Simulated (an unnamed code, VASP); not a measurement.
Two plane-wave programs on AgI

```
CELL_PARAMETERS angstrom
0.00000 3.17416 3.17416
3.17416 0.00000 3.17416
3.17416 3.17416 0.00000
ATOMIC_POSITIONS crystal
Ag 0.00000 0.00000 0.00000
I 0.25000 0.25000 0.25000
```

Alike in both runs: functional LDA; k mesh 8 × 8 × 8; occupations gaussian, width 0.02 eV; no spin polarisation.

The unnamed code relaxed the structure, and its values are those at the end. VASP's run is a single point on that final structure, the one shown.

```csv
,VASP,unnamed code
version,VASP 6.6.1,unnamed code
potentials or method,"VASP PAW LDA potentials, release 64 (Ag, I)","scalar-relativistic, plane waves, PAW"
plane-wave cutoff (eV),500,420
valence electrons in the cell,18,36
```

The unnamed code gave:

| Item | Value |
| --- | --- |
| gap on the k mesh at the Fermi level (eV) | 1.06 |
| least direct gap on the mesh (eV) | 1.06 |
| pressure (GPa) | 0.0 |

Estimate VASP's values.

gap on the k mesh at the Fermi level (eV): 1.09; least direct gap on the mesh (eV): 1.09; pressure (GPa): 0.0.

LDA's correlation is that of Perdew and Zunger in VASP and of Perdew and Wang (1992) in the unnamed code. VASP's potentials hold 18 valence electrons a cell and the unnamed code's 36, so a difference there can come from the potentials and not from the codes.

Spin-orbit coupling is off throughout.

Time and hardware:

- unnamed code: 33 s of wall time on 1 thread of an Arm Neoverse V1, started by `dft run input.yaml --threads 1 --pin off --max-ram 2560MiB --backend cpu --events-out ev --progress --plain --runs-dir out`.

Each time is that of a single run on a shared host, so it is rough. The unnamed code's time covers its whole relaxation, of 5 steps. The unnamed code was a development build.
